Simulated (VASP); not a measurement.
Set up this calculation in VASP 6.6.1, as the native input.

```yaml
Task: single point
Functional: PBE
Potentials_or_basis: VASP PAW PBE potentials, release 64 (Sr_sv, Ti_sv, C)
Cutoff: 600 eV
k_mesh: 6 × 6 × 4
Occupations: gaussian, width 0.1 eV
Spin: no spin polarisation
Dipole_correction: no
Further_INCAR_settings: ALGO = Normal; EDIFF = 1e-06; NBANDS = 23
```

The structure of SrTiC2 lies in POSCAR:

```
SrTiC2
1.0
    3.9155868900      0.0000000000      0.0000000000
   -1.9577934400      3.3909977200      0.0000000000
    0.0000000000      0.0000000000      5.9406294400
Sr Ti C
1 1 2
Direct
    0.0000000000      0.0000000000      0.5000000000
    0.0000000000      0.0000000000      0.0000000000
    0.3333333300      0.6666666700      0.0000000000
    0.6666666700      0.3333333300      0.0000000000
```

The cell was generated, and may not be a known phase.

One way to write it, as run:

INCAR

```
PREC = Accurate ; ENCUT = 600
EDIFF = 1E-6 ; ISMEAR = 0
SIGMA = 0.1 ; LREAL = False
LASPH = True ; NELM = 120
ALGO = Normal ; ISIF = 2
LWAVE = False ; LCHARG = False
GGA = PE ; NBANDS = 23
GGA_COMPAT = False
```

KPOINTS

```
Automatic mesh
0
Gamma
  6 6 4
```

Potentials or basis: VASP PAW PBE potentials, release 64 (Sr_sv, Ti_sv, C).

Run with:

```sh
$ cat potpaw_PBE.64/Sr_sv/POTCAR potpaw_PBE.64/Ti_sv/POTCAR potpaw_PBE.64/C/POTCAR > POTCAR
$ mpirun -np 1 vasp_std > vasp.out
```

It gave:

```yaml
Pressure: -4.6 GPa
Band_gap_on_the_k_mesh: zero (bands 15 and 16 overlap by 0.73 eV)
```

Caveat: the stress differs along the axes, from -8 to 1 GPa.

Wall time 42 s on 1 thread of Intel Xeon 8481C, with other jobs on the host, peak memory 0.25 GiB.
